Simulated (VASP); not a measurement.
# InGa3As4 (Amm2) in VASP: relaxation of cell and atoms with PBE

Aim: the relaxation of cell and atoms of InGa3As4 with PBE.

All numbers are computed with VASP 6.6.1; they aren't measurements. Logs are shortened: lines on timing, memory, paths and dates and some standing lists are left out, and cuts for length are marked.

## 1. The cell of the first run

It takes space group Amm2 (No. 38, orthorhombic). Conventional cell: a = 3.962 Å, b = 7.923 Å, c = 11.205 Å, α = 90.00°, β = 90.00°, γ = 90.00°. Within 3.2 Å of Ga (site symmetry mm2) lie 4 As at 2.43 Å. Within 3.2 Å of Ga (site symmetry m) lie 4 As at 2.43 Å. Within 3.2 Å of In (site symmetry mm2) lie 4 As at 2.43 Å. Within 3.2 Å of As (site symmetry mm2) lie 4 Ga at 2.43 Å. As (site symmetry m) has 3 Ga at 2.43 Å and 1 In at 2.43 Å within 3.2 Å. As (site symmetry mm2) has 2 Ga at 2.43 Å and 2 In at 2.43 Å within 3.2 Å.

## 2. Relaxation of cell and atoms, PBE

The input, INCAR:

```
ALGO = Normal ; EDIFF = 1E-6
EDIFFG = -0.005 ; ENCUT = 600
GGA = PE ; IBRION = 2
ISIF = 3 ; ISMEAR = -1
LASPH = True ; LCHARG = False
LREAL = False ; LWAVE = False
NELM = 60 ; NSW = 80
PREC = Accurate ; SIGMA = 0.02
```

The input, KPOINTS:

```
k-points
0
Gamma
  6 4 4
```

The input, POSCAR:

```
InGa3As4
1.0
    3.9616822355      0.0000000000      0.0000000000
    0.0000000000      3.9616822355      5.6026647472
    0.0000000000     -3.9616822355      5.6026647472
Ga In As
3 1 4
Direct
    0.0000000000      0.0000000000      0.0000000000
    0.5000000000      0.0000000000      0.5000000000
    0.5000000000      0.5000000000      0.0000000000
    0.0000000000      0.5000000000      0.5000000000
    0.5000000000      0.1250000000      0.1250000000
    0.0000000000      0.1250000000      0.6250000000
    0.0000000000      0.6250000000      0.1250000000
    0.5000000000      0.6250000000      0.6250000000
```

Potentials or basis: VASP PAW PBE potentials, release 64 (Ga_d, In_d, As).

On the command line:

```sh
cat potpaw_PBE.64/Ga_d/POTCAR potpaw_PBE.64/In_d/POTCAR potpaw_PBE.64/As/POTCAR > POTCAR
mpirun -np 1 vasp_std > vasp.out
```

OUTCAR:

```text
EDIFF = 1E-6
   EDIFFG = -0.005
   ENCUT = 600
   GGA = PE
   IBRION = 2
   ISIF = 3
   ISMEAR = -1
   LASPH = True
   LREAL = False
   NELM = 60
   NSW = 80
   PREC = Accurate

 ion  position               nearest neighbor table
   1  0.000  0.000  0.000-   5 2.43   6 2.43   7 2.43   5 2.43
   2  0.500  0.000  0.500-   5 2.43   6 2.43   8 2.43   6 2.43
   3  0.500  0.500  0.000-   5 2.43   7 2.43   8 2.43   7 2.43
   4  0.000  0.500  0.500-   6 2.43   7 2.43   8 2.43   8 2.43
   5  0.500  0.125  0.125-   1 2.43   2 2.43   3 2.43   1 2.43
   6  0.000  0.125  0.625-   1 2.43   2 2.43   4 2.43   2 2.43
   7  0.000  0.625  0.125-   1 2.43   3 2.43   4 2.43   3 2.43
   8  0.500  0.625  0.625-   2 2.43   3 2.43   4 2.43   4 2.43

  LATTYP: Found a base centered orthorhombic cell.
 ALAT       =     7.9233644710
 B/A-ratio  =     1.4142135624
 C/A-ratio  =     0.5000000000

  Lattice vectors:

 A1 = (   0.0000000000,   3.9616822355,  -5.6026647472)
 A2 = (   0.0000000000,   3.9616822355,   5.6026647472)
 A3 = (   3.9616822355,   0.0000000000,   0.0000000000)

Analysis of symmetry for initial positions (statically):
=====================================================================
 Subroutine PRICEL returns:
 Original cell was already a primitive cell.

 Routine SETGRP: Setting up the symmetry group for a
 base centered orthorhombic supercell.

 Subroutine GETGRP returns: Found  4 space group operations
 (whereof  4 operations were pure point group operations)
 out of a pool of  8 trial point group operations.

The static configuration has the point symmetry C_2v.

Analysis of symmetry for dynamics (positions and initial velocities):
=====================================================================
 Subroutine PRICEL returns:
 Original cell was already a primitive cell.

 Routine SETGRP: Setting up the symmetry group for a
 base centered orthorhombic supercell.

 Subroutine GETGRP returns: Found  4 space group operations
 (whereof  4 operations were pure point group operations)
 out of a pool of  8 trial point group operations.

The dynamic configuration has the point symmetry C_2v.

 Subroutine INISYM returns: Found  4 space group operations
 (whereof  4 operations are pure point group operations),
 and found     1 'primitive' translations

----------------------------------------------------------------------------------------

                                     Primitive cell

  volume of cell :     175.8668

  direct lattice vectors                    reciprocal lattice vectors
     3.961682236  0.000000000  0.000000000     0.252418024  0.000000000  0.000000000
     0.000000000  3.961682236  5.602664747     0.000000000  0.126209012  0.089243248
     0.000000000 -3.961682236  5.602664747     0.000000000 -0.126209012  0.089243248

  length of vectors
     3.961682236  6.861834915  6.861834915     0.252418024  0.154573840  0.154573840

  position of ions in fractional coordinates (direct lattice)
     0.000000000  0.000000000  0.000000000
     0.500000000  1.000000000  0.500000000
     0.500000000  0.500000000  1.000000000
     0.000000000  0.500000000  0.500000000
     0.500000000  0.125000000  0.125000000
     0.000000000  0.125000000  0.625000000
     0.000000000  0.625000000  0.125000000
     0.500000000  0.625000000  0.625000000

  ion indices of the primitive-cell ions
   primitive index   ion index
                 1           1
                 2           2
                 3           3
                 4           4
                 5           5
                 6           6
                 7           7
                 8           8

----------------------------------------------------------------------------------------

 KPOINTS: k-points

Automatic generation of k-mesh.
 Grid dimensions read from file:
 generate k-points for:    6    4    4

 Generating k-lattice:

  Cartesian coordinates                     Fractional coordinates (reciprocal lattice)
     0.042069671  0.000000000  0.000000000     0.166666667  0.000000000  0.000000000
     0.000000000  0.031552253  0.022310812     0.000000000  0.250000000 -0.000000000
     0.000000000 -0.031552253  0.022310812     0.000000000 -0.000000000  0.250000000

  Length of vectors
     0.042069671  0.038643460  0.038643460

  Shift w.r.t. Gamma in fractional coordinates (k-lattice)
     0.000000000  0.000000000  0.000000000

 Subroutine IBZKPT returns following result:
 ===========================================

 Found     28 irreducible k-points:

 Following reciprocal coordinates:
            Coordinates               Weight
  0.000000  0.000000  0.000000      1.000000
  0.166667  0.000000  0.000000      2.000000
  0.333333  0.000000  0.000000      2.000000
  0.500000  0.000000  0.000000      1.000000
  0.000000  0.250000  0.000000      4.000000
  0.166667  0.250000  0.000000      8.000000
[... 16 lines left out ...]
  0.333333 -0.250000  0.250000      4.000000
  0.500000 -0.250000  0.250000      2.000000
 [... further k-points ...]
   k-points           NKPTS =     28   k-points in BZ     NKDIM =     28   number of bands    NBANDS=     43
   number of dos      NEDOS =    301   number of ions     NIONS =      8
   total plane-waves  NPLWV = 100352
   dimension x,y,z NGX =    32 NGY =   56 NGZ =   56
   dimension x,y,z NGXF=    64 NGYF=  112 NGZF=  112
   ions per type =               3   1   4
   NGX,Y,Z   is equivalent  to a cutoff of  13.43, 13.57, 13.57 a.u.
   NGXF,Y,Z  is equivalent  to a cutoff of  26.86, 27.13, 27.13 a.u.
 SYSTEM =  unknown system
   PREC   = accura    normal or accurate (medium, high low for compatibility)
   ISTART =      0    job   : 0-new  1-cont  2-samecut
   ICHARG =      2    charge: 1-file 2-atom 10-const
   ISPIN  =      1    spin polarized calculation?
   LNONCOLLINEAR =      F non collinear calculations
   LSORBIT =      F    spin-orbit coupling
   LASPH  =      T    aspherical Exc in radial PAW
   ENCUT  =  600.0 eV  44.10 Ry    6.64 a.u.   7.91 13.70 13.70*2*pi/ulx,y,z
   NELM   =     60;   NELMIN=  2; NELMDL= -5     # of ELM steps
   EDIFF  = 0.1E-05   stopping-criterion for ELM
   LREAL  =      F    real-space projection
   EDIFFG = -.5E-02   stopping-criterion for IOM
   NSW    =     80    number of steps for IOM
   IBRION =      2    ionic relax: 0-MD 1-quasi-New 2-CG
   NFREE  =      1    steps in history (QN), initial steepest desc. (CG)
   ISIF   =      3    stress and relaxation
   ISYM   =      2    0-nonsym 1-usesym 2-fastsym
   POTIM  = 0.5000    time-step for ionic-motion
   TEBEG  =    0.0;   TEEND  =   0.0 temperature during run
   PSTRESS=    0.0 pullay stress
   NELECT =      72.0000    total number of electrons
   NUPDOWN=      -1.0000    fix difference up-down
   EMIN   =  10.00;   EMAX   =-10.00  energy-range for DOS
   EFERMI =   0.00;   METHOD = LEGACY
   ISMEAR =    -1;   SIGMA  =   0.02  broadening in eV -4-tet -1-fermi 0-gaus
   EFERMI_NEDOS =   21; number of points for ismear=-14 and -15
   IALGO  =     38    algorithm
   IMIX   =      4    mixing-type and parameters
     AMIX     =   0.40;   BMIX     =  1.00
     AMIX_MAG =   1.60;   BMIX_MAG =  1.00
  volume/ion in A,a.u.               =      21.98       148.35
  Fermi-wavevector in a.u.,A,eV,Ry     =   1.215601  2.297153 20.105134  1.477686
  Thomas-Fermi vector in A             =   2.350983
   LORBIT       =      0    0 simple, 1 ext, 2 COOP (PROOUT), +10 PAW based schemes
   GGA     = PE    functional components
   LHFCALC =     F    Hartree Fock is set to
   AEXX    =    0.0000 exact exchange contribution
   IVDW    =     0    specifies the selected vdW correction
   LEPSILON=     F    determine dielectric tensor
   LRPA    =     F    only Hartree local field effects (RPA)
 conjugate gradient relaxation of ions
 non-spin polarized calculation
  energy-cutoff  :      600.00
  volume of cell :      175.87
 maximum number of plane-waves:      5904
 NGX is ok and might be reduce to    32
   NGX = 15   NGY = 27   NGZ = 27

--------------------------------------- Ionic step        1  -------------------------------------------

 number of electron      71.9999964 magnetization

 Free energy of the ion-electron system (eV)
  ---------------------------------------------------
  ext. energy  EPLUGINS =         0.00000000
  ---------------------------------------------------
  free energy    TOTEN  =       -31.29924485 eV

  energy without entropy =      -31.29924485  energy(sigma->0) =      -31.29924485

 E-fermi :   5.2975     XC(G=0):  -9.8185

 val. band max:        4.9576643115   @ k =   0.0000   0.0000   0.0000
 cond. band min:       5.6212481757   @ k =   0.0000   0.0000   0.0000
 fundamental gap:      0.6635838641
 Fermi energy:         5.2974581610

 k-point     1 :       0.0000    0.0000    0.0000
  band No.  band energies     occupation
      1     -10.1675      2.00000
      2     -10.1177      2.00000
      3     -10.1031      2.00000
      4     -10.0035      2.00000
      5     -10.0012      2.00000
      6      -9.9991      2.00000
[... 1093 lines left out ...]
     42       8.6276      0.00000
     43       8.9693      0.00000

 [... further k-points ...]
[... 5 lines left out ...]
  --------------------------------------------------------------------------------------
  -------------------------------------------------------------------------------------
  Total       12.7522171     12.5763254     12.4936723      0.0000000      0.0000000      0.0000000
  in kB      116.1749178    114.5725132    113.8195292      0.0000000      0.0000000      0.0000000
  external PRESSURE =     114.8556534 kB  Pullay stress =       0.0000000 kB
[... 107 lines left out ...]
  FREE ENERGIE OF THE ION-ELECTRON SYSTEM (eV)
  ---------------------------------------------------
  free  energy   TOTEN  =       -32.3283969986 eV

  energy  without entropy=      -32.3276322523  energy(sigma->0) =      -32.32801463

[... ionic steps 4 to 10 ...]

--------------------------------------- Ionic step       11  -------------------------------------------

 number of electron      71.9999998 magnetization

------------------------ aborting loop because EDIFF is reached ----------------------------------------

  FORCE on cell =-STRESS in cart. coord.  units (eV):
  Direction    XX          YY          ZZ          XY          YZ          ZX
  --------------------------------------------------------------------------------------
  -------------------------------------------------------------------------------------
  Total       -0.0240869     -0.0019127      0.0058587      0.0000000      0.0000000      0.0000000
  in kB       -0.1910681     -0.0151727      0.0464739      0.0000000      0.0000000      0.0000000
  external PRESSURE =      -0.0532556 kB  Pullay stress =       0.0000000 kB
[... 69 lines left out ...]
  energy  without entropy=      -32.3554901526  energy(sigma->0) =      -32.35569604

--------------------------------------- Ionic step       13  -------------------------------------------

 number of electron      71.9999998 magnetization

 Free energy of the ion-electron system (eV)
  ---------------------------------------------------
  ext. energy  EPLUGINS =         0.00000000
  ---------------------------------------------------
  free energy    TOTEN  =       -32.35590415 eV

  energy without entropy =      -32.35548310  energy(sigma->0) =      -32.35569363

 E-fermi :   3.6142     XC(G=0):  -9.2001

 val. band max:        3.5712924747   @ k =   0.0000   0.0000   0.0000
 cond. band min:       3.6473675791   @ k =   0.0000   0.0000   0.0000
 fundamental gap:      0.0760751045
 Fermi energy:         3.6142232154

 k-point     1 :       0.0000    0.0000    0.0000
  band No.  band energies     occupation
      1     -11.2320      2.00000
      2     -11.2110      2.00000
      3     -11.2073      2.00000
      4     -11.1636      2.00000
      5     -11.1582      2.00000
      6     -11.1516      2.00000
[... 1093 lines left out ...]
     42       6.6837      0.00000
     43       7.7853      0.00000

 [... further k-points ...]
[... 5 lines left out ...]
  --------------------------------------------------------------------------------------
  -------------------------------------------------------------------------------------
  Total       -0.0239863     -0.0025231     -0.0073596      0.0000000      0.0000000      0.0000000
  in kB       -0.1902903     -0.0200166     -0.0583855      0.0000000      0.0000000      0.0000000
  external PRESSURE =      -0.0895641 kB  Pullay stress =       0.0000000 kB
[... 23 lines left out ...]
  FREE ENERGIE OF THE ION-ELECTRON SYSTEM (eV)
  ---------------------------------------------------
  free  energy   TOTEN  =       -32.3559041475 eV

  energy  without entropy=      -32.3554831035  energy(sigma->0) =      -32.35569363

 reached required accuracy - stopping structural energy minimisation
```

It took 14 min on 1 thread of Intel Xeon 6975P-C (Granite Rapids), shared host; peak memory 0.47 GiB.

Results:

| Item | Value |
| --- | --- |
| Free energy | -32.3559 eV |
| Relaxed volume | 25.24 Å³/atom |
| Relaxed cell | a = 4.146 Å, b = 7.188 Å, c = 7.188 Å, α = 70.53°, β = 90.00°, γ = 90.00° |
| Space group after relaxing (to 0.1 Å) | Amm2 (No. 38) |
| Energy gained by relaxing | 132.1 meV/atom |
| Ionic steps | 13 |
| Pressure after relaxing | 0.0 GPa |
| Largest force after relaxing | 0.004 eV/Å |
| Band gap on the k mesh | 0.08 eV |

Forces in eV/Å, atoms in the order of the input:
```
Ga   0.000  0.000  0.002
Ga   0.000  0.001 -0.003
Ga   0.000 -0.001 -0.003
In   0.000  0.000  0.000
As   0.000  0.000 -0.001
As   0.000  0.001  0.004
As   0.000 -0.001  0.004
As   0.000  0.000 -0.002
```

The path:
```
step  energy change (eV)  largest force (eV/Å)  pressure (GPa)  volume (Å³)
   1              0.0000                2.0570           11.49       175.87
   2             -0.8363                0.0832           -3.79       219.11
   3             -1.0292                0.5268           -0.42       203.84
   4             -1.0507                0.2342           -0.13       202.49
   5             -1.0554                0.0731            0.18       201.26
   6             -1.0557                0.0639            0.15       201.46
   7             -1.0565                0.0312           -0.04       202.09
   8             -1.0565                0.0326           -0.01       202.05
   9             -1.0565                0.0299           -0.03       202.07
  10             -1.0566                0.0102            0.00       202.00
  11             -1.0567                0.0064           -0.01       201.98
  12             -1.0567                0.0081            0.01       201.94
  13             -1.0567                0.0039           -0.01       201.96
```

Final structure:
```yaml
crystal:
  lattice:
    - [4.14564, 0.00000, 0.00000]
    - [0.00000, 4.14999, 5.86934]
    - [0.00000, -4.14999, 5.86934]
  atoms:
    - { symbol: Ga, position: [0.00000, 0.99978, 0.99978] }
    - { symbol: Ga, position: [0.50000, 0.00007, 0.50008] }
    - { symbol: Ga, position: [0.50000, 0.50008, 0.00007] }
    - { symbol: In, position: [0.00000, 0.49929, 0.49929] }
    - { symbol: As, position: [0.50000, 0.12505, 0.12505] }
    - { symbol: As, position: [0.00000, 0.11097, 0.62971] }
    - { symbol: As, position: [0.00000, 0.62971, 0.11097] }
    - { symbol: As, position: [0.50000, 0.63505, 0.63505] }
```

Levels at points of the mesh, in eV from the valence-band top:
```
           k point  band 34  band 35  band 36  band 37  band 38  band 39
(0.00, 0.00, 0.00)    -0.23    -0.02     0.00     0.08     0.73     1.00
(0.50, 0.00, 0.00)    -2.81    -1.23    -0.93     2.27     2.80     4.18
(0.00, 0.50, 0.00)    -0.73    -0.46    -0.37     0.91     1.42     2.01
(0.50, 0.50, 0.00)    -1.91    -1.76    -1.57     1.98     1.99     2.39
(0.00, 0.50, 0.50)    -1.31    -1.23    -0.79     1.92     2.05     2.29
(0.50, 0.50, 0.50)    -1.00    -0.96    -0.84     0.66     0.91     1.58
```

Caveat: semilocal functionals underestimate gaps, and a narrow one can read as zero; spin-orbit coupling is left out, which moves the levels of the heavy elements.
